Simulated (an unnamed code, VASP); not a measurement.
**Two plane-wave programs on Bi**

```
CELL_PARAMETERS angstrom
4.67517 0.00000 0.00000
-2.33759 4.04882 0.00000
0.00000 0.00000 11.65156
ATOMIC_POSITIONS crystal
Bi 0.33333 0.66667 0.25000
Bi 0.66667 0.33333 0.75000
```

Change from the starting cell: strain +0.030 along x and y, -0.015 along z, atoms carried along.

Alike in both runs: task single point; functional r2SCAN; k mesh 12 × 12 × 4; occupations gaussian, width 0.15 eV; no spin polarisation.

|  | VASP | unnamed code |
| --- | --- | --- |
| version | VASP 6.6.1 | unnamed code |
| potentials or method | VASP PAW PBE potentials, release 64 (Bi_d) | scalar-relativistic, plane waves, PAW |
| plane-wave cutoff (eV) | 520 | 500 |
| valence electrons in the cell | 30 | 30 |

```tsv
	VASP	unnamed code	unnamed code less VASP
gap on the k mesh at the Fermi level (eV)	none	none	-
pressure (GPa)	-3.2	-3.1	+0.02
traceless stress, the component that is largest in VASP (GPa)	2.63	2.63	-0.001
```

VASP's potentials were made for PBE, not for r2SCAN. A gap of «none» marks a metal or a gap that the smearing closes. The functional is the same, so the differences come from potentials, cutoffs and numerics.

Neither program's run includes spin-orbit coupling.

How long it took:

- unnamed code: 30 s of wall time on 1 thread of an Arm Neoverse V2, started by `dft run input.yaml --threads 1 --pin off --max-ram 2560MiB --backend cpu --events-out ev --progress --plain --runs-dir out`.

Each run was timed once on a shared host, so it is rough. A run may also have computed things that aren't shown. The unnamed code was a development build.
